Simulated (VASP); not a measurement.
# Mo2Se3 (P-6m2) in VASP: vibrations by perturbation theory with PBE

Aim: the vibrations by perturbation theory of Mo2Se3 with PBE.

Everything below comes from runs of VASP 6.6.1. Logs are shortened: lines on timing, memory, paths and dates and some standing lists are left out, and cuts for length are marked.

### 1 The cell of the first run

It takes space group P-6m2 (No. 187, hexagonal). Conventional cell: a = 3.325 Å, b = 3.325 Å, c = 11.537 Å, α = 90.00°, β = 90.00°, γ = 120.00°. Within 3.4 Å of Mo (site symmetry 3m) lie 6 Se at 2.53 to 2.63 Å and 6 Mo at 3.32 Å. Within 3.5 Å of Se (site symmetry 3m) lie 3 Mo at 2.53 Å and 7 Se at 3.32 to 3.45 Å. Se (site symmetry -6m2) has 6 Mo at 2.63 Å and 8 Se at 3.32 to 3.45 Å within 3.5 Å.

### 2 Vibrations by perturbation theory, PBE

The input, INCAR:

```
ALGO = Normal
EDIFF = 1E-8
ENCUT = 520
GGA = PE
IBRION = 8
ISIF = 2
ISMEAR = 0
KPAR = 4
LASPH = True
LCHARG = True
LREAL = False
LWAVE = False
NBANDS = 31
NELM = 80
NSW = 1
PREC = Accurate
SIGMA = 0.1
```

The input, KPOINTS:

```
k-points
0
Gamma
  12 12 4
```

The input, POSCAR:

```
Mo2Se3
1.0
    3.3249117830      0.0000000000      0.0000000000
   -1.6624558915      2.8794580695      0.0000000000
    0.0000000000      0.0000000000     11.5369104913
Mo Se
2 3
Direct
    0.3333333333      0.6666666667      0.1563118331
    0.3333333333      0.6666666667      0.8436881669
    0.0000000000      0.0000000000      0.2987809350
    0.0000000000      0.0000000000      0.7012190650
    0.0000000000      0.0000000000      0.0000000000
```

Potentials or basis: VASP PAW PBE potentials, release 64 (Mo_sv, Se).

Command:

```sh
$ cat potpaw_PBE.64/Mo_sv/POTCAR potpaw_PBE.64/Se/POTCAR > POTCAR
$ mpirun -np 4 vasp_std > vasp.out
```

OUTCAR:

```text
EDIFF = 1E-8
   ENCUT = 520
   GGA = PE
   IBRION = 8
   ISIF = 2
   ISMEAR = 0
   LASPH = True
   LREAL = False
   NELM = 80
   NSW = 1
   PREC = Accurate

 ion  position               nearest neighbor table
   1  0.333  0.667  0.156-   3 2.53   3 2.53   3 2.53   5 2.63   5 2.63   5 2.63
   2  0.333  0.667  0.844-   4 2.53   4 2.53   4 2.53   5 2.63   5 2.63   5 2.63
   3  0.000  0.000  0.299-   1 2.53   1 2.53   1 2.53
   4  0.000  0.000  0.701-   2 2.53   2 2.53   2 2.53
   5  0.000  0.000  0.000-   1 2.63   2 2.63   1 2.63   2 2.63   1 2.63   2 2.63

  LATTYP: Found a hexagonal cell.
 ALAT       =     3.3249117830
 C/A-ratio  =     3.4698395760

  Lattice vectors:

 A1 = (   3.3249117830,   0.0000000000,   0.0000000000)
 A2 = (  -1.6624558915,   2.8794580695,   0.0000000000)
 A3 = (   0.0000000000,   0.0000000000,  11.5369104913)

Analysis of symmetry for initial positions (statically):
=====================================================================
 Subroutine PRICEL returns:
 Original cell was already a primitive cell.

 Routine SETGRP: Setting up the symmetry group for a
 hexagonal supercell.

 Subroutine GETGRP returns: Found 12 space group operations
 (whereof 12 operations were pure point group operations)
 out of a pool of 24 trial point group operations.

The static configuration has the point symmetry D_3h.

Analysis of symmetry for dynamics (positions and initial velocities):
=====================================================================
 Subroutine PRICEL returns:
 Original cell was already a primitive cell.

 Routine SETGRP: Setting up the symmetry group for a
 hexagonal supercell.

 Subroutine GETGRP returns: Found 12 space group operations
 (whereof 12 operations were pure point group operations)
 out of a pool of 24 trial point group operations.

The dynamic configuration has the point symmetry D_3h.

 Subroutine INISYM returns: Found 12 space group operations
 (whereof 12 operations are pure point group operations),
 and found     1 'primitive' translations

----------------------------------------------------------------------------------------

                                     Primitive cell

  volume of cell :     110.4537

  direct lattice vectors                    reciprocal lattice vectors
     3.324911783  0.000000000  0.000000000     0.300759859  0.173643786  0.000000000
    -1.662455892  2.879458070  0.000000000     0.000000000  0.347287571  0.000000000
     0.000000000  0.000000000 11.536910491     0.000000000  0.000000000  0.086678318

  length of vectors
     3.324911783  3.324911783 11.536910491     0.347287571  0.347287571  0.086678318

  position of ions in fractional coordinates (direct lattice)
     0.333333333  0.666666667  0.156311833
[... 963 lines left out ...]
  Direction    XX          YY          ZZ          XY          YZ          ZX
  --------------------------------------------------------------------------------------
  -------------------------------------------------------------------------------------
  Total        0.1339575      0.1339575      0.1774551      0.0000000     -0.0000000     -0.0000000
  in kB        1.9431098      1.9431098      2.5740602      0.0000000     -0.0000000     -0.0000000
  external PRESSURE =       2.1534266 kB  Pullay stress =       0.0000000 kB

 VOLUME and BASIS-vectors are now :
 -----------------------------------------------------------------------------
  energy-cutoff  :      520.00
  volume of cell :      110.45
      direct lattice vectors                 reciprocal lattice vectors
     3.324911783  0.000000000  0.000000000     0.300759859  0.173643786  0.000000000
    -1.662455892  2.879458070  0.000000000     0.000000000  0.347287571  0.000000000
     0.000000000  0.000000000 11.536910491     0.000000000  0.000000000  0.086678318

 POSITION                                       TOTAL-FORCE (eV/Angst)
 -----------------------------------------------------------------------------------
     -0.00000      1.91964      1.80336        -0.000000      0.000000     -0.008453
     -0.00000      1.91964      9.73355        -0.000000      0.000000      0.008453
      0.00000      0.00000      3.44701         0.000000     -0.000000      0.031312
      0.00000      0.00000      8.08990         0.000000     -0.000000     -0.031312
      0.00000      0.00000      0.00000         0.000000     -0.000000      0.000000
 -----------------------------------------------------------------------------------
    total drift:                                0.000000     -0.000000     -0.000000

  FREE ENERGIE OF THE ION-ELECTRON SYSTEM (eV)
  ---------------------------------------------------
  free  energy   TOTEN  =       -33.9450213191 eV

  energy  without entropy=      -33.9244889891  energy(sigma->0) =      -33.93475515

[... ionic steps 2 to 15 ...]

--------------------------------------- Ionic step       16  -------------------------------------------

------------------------ aborting loop because EDIFF is reached ----------------------------------------

[... ionic steps 17 to 17 ...]

--------------------------------------- Ionic step       18  -------------------------------------------

 Free energy of the ion-electron system (eV)
  ---------------------------------------------------
  ---------------------------------------------------
  free energy    TOTEN  =        -0.11868798 eV

  energy without entropy =       -0.11868798

------------------------ aborting loop because EDIFF is reached ----------------------------------------

 INTERNAL STRAIN TENSOR  FOR ION    5  DIRECTION 3   (eV/Angst):
 -----------------------------------------------------------------------------
     0.00405  0.00000  0.00000
     0.00000  0.00405  0.00000
     0.00000 -0.00000 -0.02553

 INTERNAL STRAIN TENSOR FOR ION    5 for displacements in x,y,z  (eV/Angst):
          X           Y           Z          XY          YZ          ZX
  --------------------------------------------------------------------------------
  x    -0.00000     0.00000     0.00000    -2.30530     0.00000     0.00000
  y    -2.30530     2.30530     0.00000    -0.00000     0.00000     0.00000
  z     0.00000     0.00000     0.00000    -0.00000     0.00000     0.00000

 SECOND DERIVATIVES (NOT SYMMETRIZED)
 ------------------------------------
               1X          1Y          1Z          2X          2Y          2Z          3X          3Y          3Z          4X          4Y          4Z          5X          5Y          5Z
  1X   -11.098151    0.000000   -0.000000   -1.217786   -0.000000   -0.000000    7.447853    0.000000   -0.000000    0.168683    0.000000   -0.000000    4.699401   -0.000000    0.000000
  1Y     0.000000  -11.098151    0.000000    0.000000   -1.217786    0.000000   -0.000000    7.447853    0.000000    0.000000    0.168683   -0.000000   -0.000000    4.699401    0.000000
  1Z     0.000000   -0.000000  -16.897359    0.000000   -0.000000    0.930803    0.000000    0.000000   12.059596    0.000000   -0.000000   -0.307637    0.000000    0.000000    4.214598
  2X    -1.217786   -0.000000   -0.000000  -11.098151    0.000000   -0.000000    0.168683    0.000000   -0.000000    7.447853   -0.000000    0.000000    4.699401   -0.000000   -0.000000
  2Y     0.000000   -1.217786    0.000000    0.000000  -11.098151   -0.000000    0.000000    0.168683    0.000000    0.000000    7.447853    0.000000   -0.000000    4.699401    0.000000
  2Z    -0.000000    0.000000    0.930803   -0.000000    0.000000  -16.897359    0.000000    0.000000   -0.307637    0.000000   -0.000000   12.059596   -0.000000    0.000000    4.214598
  3X     7.440436    0.000000    0.000000    0.176165    0.000000    0.000000   -7.132862    0.000000   -0.000000   -0.185912    0.000000   -0.000000   -0.297826    0.000000   -0.000000
  3Y    -0.000000    7.440436    0.000000    0.000000    0.176165    0.000000   -0.000000   -7.132862    0.000000    0.000000   -0.185912    0.000000    0.000000   -0.297826    0.000000
  3Z     0.000000   -0.000000   12.086074    0.000000   -0.000000   -0.292040    0.000000    0.000000  -13.624853   -0.000000    0.000000    0.140311    0.000000    0.000000    1.690507
  4X     0.176165    0.000000    0.000000    7.440436    0.000000    0.000000   -0.185912    0.000000    0.000000   -7.132862    0.000000    0.000000   -0.297826   -0.000000    0.000000
  4Y     0.000000    0.176165    0.000000   -0.000000    7.440436   -0.000000   -0.000000   -0.185912    0.000000    0.000000   -7.132862   -0.000000   -0.000000   -0.297826    0.000000
  4Z     0.000000   -0.000000   -0.292040   -0.000000    0.000000   12.086074   -0.000000   -0.000000    0.140311    0.000000    0.000000  -13.624853   -0.000000   -0.000000    1.690507
  5X     4.698529    0.000000    0.000000    4.698529    0.000000    0.000000   -0.294964   -0.000000    0.000000   -0.294964   -0.000000    0.000000   -8.807130    0.000000    0.000000
  5Y     0.000000    4.698529    0.000000    0.000000    4.698529    0.000000   -0.000000   -0.294964    0.000000   -0.000000   -0.294964    0.000000    0.000000   -8.807130    0.000000
  5Z     0.000000   -0.000000    4.178384    0.000000   -0.000000    4.178384    0.000000    0.000000    1.723960   -0.000000    0.000000    1.723960   -0.000000    0.000000  -11.804687

 Eigenvectors and eigenvalues of the dynamical matrix
 ----------------------------------------------------

   1 f  =    8.875930 THz    55.769116 2PiTHz  296.069171 cm-1    36.707882 meV
             X         Y         Z           dx          dy          dz
     -0.000000  1.919639  1.803356    -0.000000    0.000000   -0.510000
     -0.000000  1.919639  9.733555    -0.000000   -0.000000    0.510000
      0.000000  0.000000  3.447009    -0.000000   -0.000000    0.489796
      0.000000  0.000000  8.089902    -0.000000    0.000000   -0.489796
      0.000000  0.000000  0.000000     0.000000    0.000000    0.000000
[... 105 lines left out ...]
  15 f/i=    0.001308 THz     0.008221 2PiTHz    0.043645 cm-1     0.005411 meV
             X         Y         Z           dx          dy          dz
     -0.000000  1.919639  1.803356    -0.000000   -0.000000    0.473074
     -0.000000  1.919639  9.733555    -0.000000   -0.000000    0.473074
      0.000000  0.000000  3.447009    -0.000000   -0.000000    0.429044
      0.000000  0.000000  8.089902    -0.000000   -0.000000    0.429044
      0.000000  0.000000  0.000000    -0.000000   -0.000000    0.429236

--------------------------------------------------------------------------------------------------------

 ELASTIC MODULI CONTR FROM IONIC RELAXATION (kBar)
 Direction    XX          YY          ZZ          XY          YZ          ZX
 --------------------------------------------------------------------------------
 XX        -543.6015   -451.7165   -964.9141      0.0000     -0.0000     -0.0000
 YY        -451.7165   -543.6015   -964.9141      0.0000     -0.0000     -0.0000
 ZZ        -964.9141   -964.9141  -1935.1121      0.0000     -0.0000     -0.0000
 XY           0.0000      0.0000      0.0000    -45.9425     -0.0000      0.0000
 YZ          -0.0000     -0.0000     -0.0000     -0.0000   -783.1571      0.0000
 ZX          -0.0000     -0.0000     -0.0000      0.0000      0.0000   -544.0605
 --------------------------------------------------------------------------------
```

Wall time 72 min (4 MPI ranks of Oxide Virtual Turin-like, shared host); peak memory 1.8 GiB.

What came out:

```yaml
Highest_phonon_frequency_at_Γ_LO-TO_splitting_left_out: 296 cm⁻¹
```

Phonon frequencies in cm⁻¹ (negative: imaginary):
| q point | frequencies |
| --- | --- |
| (0.000, 0.000, 0.000) | 0 0 0 56 56 101 164 164 220 221 221 252 252 290 296 |

Caveat: this functional lacks dispersion, which binds layers or chains, so the pressure and a relaxed spacing across them are unreliable.
